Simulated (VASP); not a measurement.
# CdHgSe2 (P-4m2) in VASP: relaxation of cell and atoms with LDA

Aim: the relaxation of cell and atoms of CdHgSe2 with LDA.

All numbers are computed with VASP 6.6.1; they aren't measurements. Logs are shortened: lines on timing, memory, paths and dates and some standing lists are left out, and cuts for length are marked.

## (1) The cell of the first run

Symmetry: P-4m2, No. 115, tetragonal system. The conventional cell has a = 4.364 Å, b = 4.364 Å, c = 6.159 Å, α = 90.00°, β = 90.00°, γ = 90.00°. Within 3.5 Å of Cd (site symmetry -4m2) lie 4 Se at 2.66 Å. Within 3.5 Å of Hg (site symmetry -4m2) lie 4 Se at 2.68 Å. Within 3.5 Å of Se (site symmetry 2mm) lie 2 Cd at 2.66 Å and 2 Hg at 2.68 Å.

## (2) Relaxation of cell and atoms, LDA

The input, INCAR:

```
SYSTEM = CdHgSe2
PREC     = Accurate       ! precision mode
ENCUT    = 500            ! plane-wave cutoff, eV
EDIFF    = 1E-7           ! SCF threshold, eV
ISMEAR   = 0              ! smearing method
SIGMA    = 0.01           ! smearing width, eV
LREAL    = .False.        ! projectors in reciprocal space
LASPH    = .True.         ! aspherical terms in the spheres
NELM     = 120            ! most SCF steps
ALGO     = Normal         ! electronic algorithm
ISIF     = 3              ! what is computed and relaxed
LWAVE    = .False.        ! write WAVECAR
LCHARG   = .False.        ! write CHGCAR
IBRION   = 2              ! ionic algorithm
NSW      = 80             ! ionic steps
EDIFFG   = -0.02          ! ionic threshold
GGA_COMPAT= .False.      
NELMIN   = 4
```

The input, KPOINTS:

```
regular mesh
0
Gamma
  4 4 3
  0 0 0
```

The input, POSCAR:

```
CdHgSe2
1.0
    4.3642250000      0.0000000000      0.0000000000
    0.0000000000      4.3642250000      0.0000000000
    0.0000000000      0.0000000000      6.1592420000
Cd Hg Se
1 1 2
Direct
    0.5000000000      0.5000000000      0.5000000000
    0.0000000000      0.0000000000      0.0000000000
    0.0000000000      0.5000000000      0.2530090000
    0.5000000000      0.0000000000      0.7469910000
```

Potentials or basis: VASP PAW LDA potentials, release 64 (Cd, Hg, Se).

Command:

```
cat potpaw_LDA.64/Cd/POTCAR potpaw_LDA.64/Hg/POTCAR potpaw_LDA.64/Se/POTCAR > POTCAR
mpirun -np 1 vasp_std > vasp.out
```

OUTCAR:

```text
SYSTEM = CdHgSe2
   PREC = Accurate
   ENCUT = 500
   EDIFF = 1E-7
   ISMEAR = 0
   LREAL = .False.
   LASPH = .True.
   NELM = 120
   ISIF = 3
   IBRION = 2
   NSW = 80
   EDIFFG = -0.02
   NELMIN = 4

 ion  position               nearest neighbor table
   1  0.500  0.500  0.500-   3 2.66   4 2.66   4 2.66   3 2.66
   2  0.000  0.000  0.000-   3 2.68   4 2.68   3 2.68   4 2.68
   3  0.000  0.500  0.253-   1 2.66   1 2.66   2 2.68   2 2.68
   4  0.500  0.000  0.747-   1 2.66   1 2.66   2 2.68   2 2.68

  LATTYP: Found a simple tetragonal cell.
 ALAT       =     4.3642250000
 C/A-ratio  =     1.4113025795

  Lattice vectors:

 A1 = (   4.3642250000,   0.0000000000,   0.0000000000)
 A2 = (   0.0000000000,   4.3642250000,   0.0000000000)
 A3 = (   0.0000000000,   0.0000000000,   6.1592420000)

Analysis of symmetry for initial positions (statically):
=====================================================================
 Subroutine PRICEL returns:
 Original cell was already a primitive cell.

 Routine SETGRP: Setting up the symmetry group for a
 simple tetragonal supercell.

 Subroutine GETGRP returns: Found  8 space group operations
 (whereof  8 operations were pure point group operations)
 out of a pool of 16 trial point group operations.

The static configuration has the point symmetry D_2d.

Analysis of symmetry for dynamics (positions and initial velocities):
=====================================================================
 Subroutine PRICEL returns:
 Original cell was already a primitive cell.

 Routine SETGRP: Setting up the symmetry group for a
 simple tetragonal supercell.

 Subroutine GETGRP returns: Found  8 space group operations
 (whereof  8 operations were pure point group operations)
 out of a pool of 16 trial point group operations.

The dynamic configuration has the point symmetry D_2d.

 Subroutine INISYM returns: Found  8 space group operations
 (whereof  8 operations are pure point group operations),
 and found     1 'primitive' translations

----------------------------------------------------------------------------------------

                                     Primitive cell

  volume of cell :     117.3118

  direct lattice vectors                    reciprocal lattice vectors
     4.364225000  0.000000000  0.000000000     0.229135757  0.000000000  0.000000000
     0.000000000  4.364225000  0.000000000     0.000000000  0.229135757  0.000000000
     0.000000000  0.000000000  6.159242000     0.000000000  0.000000000  0.162357641

  length of vectors
     4.364225000  4.364225000  6.159242000     0.229135757  0.229135757  0.162357641

  position of ions in fractional coordinates (direct lattice)
     0.500000000  0.500000000  0.500000000
     0.000000000  0.000000000  0.000000000
     0.000000000  0.500000000  0.253009000
     0.500000000  0.000000000  0.746991000

  ion indices of the primitive-cell ions
   primitive index   ion index
                 1           1
                 2           2
                 3           3
                 4           4

----------------------------------------------------------------------------------------

 KPOINTS: regular mesh

Automatic generation of k-mesh.
 Grid dimensions read from file:
 generate k-points for:    4    4    3

 Generating k-lattice:

  Cartesian coordinates                     Fractional coordinates (reciprocal lattice)
     0.057283939  0.000000000  0.000000000     0.250000000  0.000000000  0.000000000
     0.000000000  0.057283939  0.000000000     0.000000000  0.250000000  0.000000000
     0.000000000  0.000000000  0.054119214     0.000000000  0.000000000  0.333333333

  Length of vectors
     0.057283939  0.057283939  0.054119214

  Shift w.r.t. Gamma in fractional coordinates (k-lattice)
     0.000000000  0.000000000  0.000000000

 Subroutine IBZKPT returns following result:
 ===========================================

 Found     12 irreducible k-points:

 Following reciprocal coordinates:
            Coordinates               Weight
  0.000000  0.000000  0.000000      1.000000
  0.250000  0.000000  0.000000      4.000000
  0.500000  0.000000  0.000000      2.000000
  0.250000  0.250000  0.000000      4.000000
  0.500000  0.250000  0.000000      4.000000
  0.500000  0.500000  0.000000      1.000000
  0.000000  0.000000  0.333333      2.000000
  0.250000  0.000000  0.333333      8.000000
  0.500000  0.000000  0.333333      4.000000
  0.250000  0.250000  0.333333      8.000000
  0.500000  0.250000  0.333333      8.000000
  0.500000  0.500000  0.333333      2.000000
   k-points           NKPTS =     12   k-points in BZ     NKDIM =     12   number of bands    NBANDS=     22
   number of dos      NEDOS =    301   number of ions     NIONS =      4
   total plane-waves  NPLWV =  49152
   dimension x,y,z NGX =    32 NGY =   32 NGZ =   48
   dimension x,y,z NGXF=    64 NGYF=   64 NGZF=   96
   ions per type =               1   1   2
   NGX,Y,Z   is equivalent  to a cutoff of  12.19, 12.19, 12.96 a.u.
   NGXF,Y,Z  is equivalent  to a cutoff of  24.38, 24.38, 25.91 a.u.
 SYSTEM =  CdHgSe2
   PREC   = accura    normal or accurate (medium, high low for compatibility)
   ISTART =      0    job   : 0-new  1-cont  2-samecut
   ICHARG =      2    charge: 1-file 2-atom 10-const
   ISPIN  =      1    spin polarized calculation?
   LNONCOLLINEAR =      F non collinear calculations
   LSORBIT =      F    spin-orbit coupling
   LASPH  =      T    aspherical Exc in radial PAW
   ENCUT  =  500.0 eV  36.75 Ry    6.06 a.u.   7.96  7.96 11.23*2*pi/ulx,y,z
   NELM   =    120;   NELMIN=  4; NELMDL= -5     # of ELM steps
   EDIFF  = 0.1E-06   stopping-criterion for ELM
   LREAL  =      F    real-space projection
   EDIFFG = -.2E-01   stopping-criterion for IOM
   NSW    =     80    number of steps for IOM
   IBRION =      2    ionic relax: 0-MD 1-quasi-New 2-CG
   NFREE  =      1    steps in history (QN), initial steepest desc. (CG)
   ISIF   =      3    stress and relaxation
   ISYM   =      2    0-nonsym 1-usesym 2-fastsym
   POTIM  = 0.5000    time-step for ionic-motion
   TEBEG  =    0.0;   TEEND  =   0.0 temperature during run
   PSTRESS=    0.0 pullay stress
   NELECT =      36.0000    total number of electrons
   NUPDOWN=      -1.0000    fix difference up-down
   EMIN   =  10.00;   EMAX   =-10.00  energy-range for DOS
   EFERMI =   0.00;   METHOD = LEGACY
   ISMEAR =     0;   SIGMA  =   0.01  broadening in eV -4-tet -1-fermi 0-gaus
   EFERMI_NEDOS =   21; number of points for ismear=-14 and -15
   IALGO  =     38    algorithm
   IMIX   =      4    mixing-type and parameters
     AMIX     =   0.40;   BMIX     =  1.00
     AMIX_MAG =   1.60;   BMIX_MAG =  1.00
  volume/ion in A,a.u.               =      29.33       197.91
  Fermi-wavevector in a.u.,A,eV,Ry     =   1.104236  2.086703 16.590083  1.219337
  Thomas-Fermi vector in A             =   2.240706
   LORBIT       =      0    0 simple, 1 ext, 2 COOP (PROOUT), +10 PAW based schemes
   GGA     = CA    functional components
   LHFCALC =     F    Hartree Fock is set to
   AEXX    =    0.0000 exact exchange contribution
   IVDW    =     0    specifies the selected vdW correction
   LEPSILON=     F    determine dielectric tensor
   LRPA    =     F    only Hartree local field effects (RPA)
 conjugate gradient relaxation of ions
 non-spin polarized calculation
 Gauss-broadening in eV      SIGMA  =   0.01
  energy-cutoff  :      500.00
  volume of cell :      117.31
 maximum number of plane-waves:      3048
 NGX is ok and might be reduce to    32

--------------------------------------- Ionic step        1  -------------------------------------------

 number of electron      35.9999987 magnetization

 Free energy of the ion-electron system (eV)
  ---------------------------------------------------
  ext. energy  EPLUGINS =         0.00000000
  ---------------------------------------------------
  free energy    TOTEN  =       -12.13896980 eV

  energy without entropy =      -12.13873283  energy(sigma->0) =      -12.13885132

------------------------ aborting loop because EDIFF is reached ----------------------------------------

  FORCE on cell =-STRESS in cart. coord.  units (eV):
  Direction    XX          YY          ZZ          XY          YZ          ZX
  --------------------------------------------------------------------------------------
  -------------------------------------------------------------------------------------
  Total       -1.9463436     -1.9463436     -2.0528910      0.0000000      0.0000000     -0.0000000
  in kB      -26.5820553    -26.5820553    -28.0372196      0.0000000      0.0000000     -0.0000000
  external PRESSURE =     -27.0671100 kB  Pullay stress =       0.0000000 kB
[... 95 lines left out ...]
  FREE ENERGIE OF THE ION-ELECTRON SYSTEM (eV)
  ---------------------------------------------------
  free  energy   TOTEN  =       -12.1938170211 eV

  energy  without entropy=      -12.1935812306  energy(sigma->0) =      -12.19369913

[... ionic steps 4 to 10 ...]

--------------------------------------- Ionic step       11  -------------------------------------------

 number of electron      36.0000000 magnetization

------------------------ aborting loop because EDIFF is reached ----------------------------------------

  FORCE on cell =-STRESS in cart. coord.  units (eV):
  Direction    XX          YY          ZZ          XY          YZ          ZX
  --------------------------------------------------------------------------------------
  -------------------------------------------------------------------------------------
  Total        0.0011297      0.0011297     -0.0609927      0.0000000      0.0000000     -0.0000000
  in kB        0.0162795      0.0162795     -0.8789334      0.0000000      0.0000000     -0.0000000
  external PRESSURE =      -0.2821248 kB  Pullay stress =       0.0000000 kB
[... 61 lines left out ...]
  energy  without entropy=      -12.1949138262  energy(sigma->0) =      -12.19491389

--------------------------------------- Ionic step       13  -------------------------------------------

 number of electron      35.9999998 magnetization

 Free energy of the ion-electron system (eV)
  ---------------------------------------------------
  ext. energy  EPLUGINS =         0.00000000
  ---------------------------------------------------
  free energy    TOTEN  =       -12.19496289 eV

  energy without entropy =      -12.19494705  energy(sigma->0) =      -12.19495497

 E-fermi :   1.3187     XC(G=0):  -9.4163

 val. band max:        1.3004149221   @ k =   0.0000   0.0000   0.0000
 cond. band min:       1.3352682827   @ k =   0.0000   0.0000   0.0000
 fundamental gap:      0.0348533607
 Fermi energy:         1.3187197963

 k-point     1 :       0.0000    0.0000    0.0000
  band No.  band energies     occupation
      1     -11.8277      2.00000
      2     -11.2295      2.00000
      3      -6.8377      2.00000
      4      -6.8377      2.00000
      5      -6.6795      2.00000
      6      -6.6752      2.00000
[... 320 lines left out ...]
  FREE ENERGIE OF THE ION-ELECTRON SYSTEM (eV)
  ---------------------------------------------------
  free  energy   TOTEN  =       -12.1949628923 eV

  energy  without entropy=      -12.1949470496  energy(sigma->0) =      -12.19495497

 reached required accuracy - stopping structural energy minimisation
```

Run time: 2.9 min. Hardware: 1 thread of Intel Xeon (Emerald Rapids), shared host; peak memory 0.21 GiB.

What came out:

```yaml
Free_energy: -12.1950 eV
Relaxed_volume: 27.81 Å³/atom
Relaxed_cell: a = 4.324 Å, b = 4.324 Å, c = 5.950 Å, α = 90.00°, β = 90.00°, γ = 90.00°
Space_group_after_relaxing_to_0.1_Å: P-4m2 (No. 115)
Energy_gained_by_relaxing: 14.0 meV/atom
Ionic_steps: 13
Pressure_after_relaxing: -0.1 GPa
Largest_force_after_relaxing: 0.012 eV/Å
Band_gap_on_the_k_mesh: 0.03 eV
```

Forces on the atoms (eV/Å):
```
Cd   0.000  0.000  0.000
Hg   0.000  0.000  0.000
Se   0.000  0.000 -0.012
Se   0.000  0.000  0.012
```

The path:
| step | energy change (eV) | largest force (eV/Å) | pressure (GPa) | volume (Å³) |
| --- | --- | --- | --- | --- |
| 1 | 0.0000 | 0.0112 | -2.71 | 117.31 |
| 2 | -0.0478 | 0.0272 | 1.12 | 109.10 |
| 3 | -0.0548 | 0.0219 | 0.00 | 111.15 |
| 4 | -0.0548 | 0.0222 | 0.07 | 111.03 |
| 5 | -0.0550 | 0.0130 | -0.03 | 111.21 |
| 6 | -0.0550 | 0.0074 | -0.09 | 111.31 |
| 7 | -0.0551 | 0.0000 | -0.06 | 111.26 |
| 8 | -0.0553 | 0.0210 | 0.00 | 111.13 |
| 9 | -0.0553 | 0.0293 | 0.03 | 111.09 |
| 10 | -0.0555 | 0.0270 | 0.00 | 111.11 |
| 11 | -0.0558 | 0.0209 | -0.03 | 111.18 |
| 12 | -0.0559 | 0.0000 | -0.11 | 111.31 |
| 13 | -0.0560 | 0.0123 | -0.07 | 111.24 |

Final structure:
```xyz
4
Lattice="4.3240 0.0000 0.0000 0.0000 4.3240 0.0000 0.0000 0.0000 5.9496" Properties=species:S:1:pos:R:3 pbc="T T T"
Cd    2.1620    2.1620    2.9748
Hg    0.0000    0.0000    0.0000
Se    0.0000    2.1620    1.5086
Se    2.1620    0.0000    4.4410
```

Caveat: spin-orbit coupling is left out, which moves the levels of the heavy elements.
